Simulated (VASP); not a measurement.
Runs of VASP 6.6.1 on W. The structure is that of space group Im-3m (No. 229), or close to it. The cells are those of the table. 

| task | level | spin | cell | k mesh | cutoff (eV) | smearing | grid for exact exchange (PRECFOCK) | share of exact exchange | gap on the mesh (eV) | pressure (GPa) | moment (μB) |
| --- | --- | --- | --- | --- | --- | --- | --- | --- | --- | --- | --- |
| single point | RPBE | collinear | a = 2.666 Å, angles 109.5°, 1 atom | 12 × 12 × 12 | 520 | methfessel-paxton 0.025 eV | - | - | none | 42.8 | 0.00 |
| single point | RPBE+D3(BJ) | non-collinear, zero start, SOC | a = 2.812 Å, angles 109.5°, 1 atom | 12 × 12 × 12 | 520 | gaussian 0.1 eV | - | - | - | -53.9 | 0.00 |
| single point | PBE0 | off | a = 2.704 Å, angles 109.5°, 1 atom | 8 × 8 × 8 | 520 | fermi-dirac 0.05 eV | Normal | 0.25 | none | (a) | - |
| relaxation of cell and atoms | B3LYP | off | relaxed from a = 2.741 Å, angles 109.5°, 1 atom | 6 × 6 × 6 | 600 | fermi-dirac 0.05 eV | Normal | 0.2 | none | 0.0 | - |

Alike in all rows: potentials or basis VASP PAW PBE potentials, release 64 (W_sv).

Q: Estimate the missing entries.

A: (a) 14.1.

Caveats: some runs use coarse meshes; the PAW data sets were made with another functional, which shifts forces and pressure a little; spin-orbit coupling is left out, which moves the levels of the heavy elements (at least some runs); the cell stands under pressure (at least some runs); three body term missing (at least some runs); the cell stands under tension (at least some runs); the dispersion term is far too large for a dense solid, which distorts pressure and volume (at least some runs).

A k mesh can miss the band edges, and rows without SOC leave out spin-orbit coupling on W.

A gap of «none» marks levels without a gap at the run's occupations.

Wall times: RPBE single point, 23 s; RPBE+D3(BJ) single point with spin-orbit coupling, 60 s; PBE0 single point, 41 min; B3LYP cell relaxation, 95 min. They ran on one MPI rank of various AMD EPYC and Intel Xeon processors. Launch command of the longest: `mpirun -np 1 vasp_std > vasp.out`. Each time covers all that its run computed. The hosts were shared with other jobs, which can slow a run.
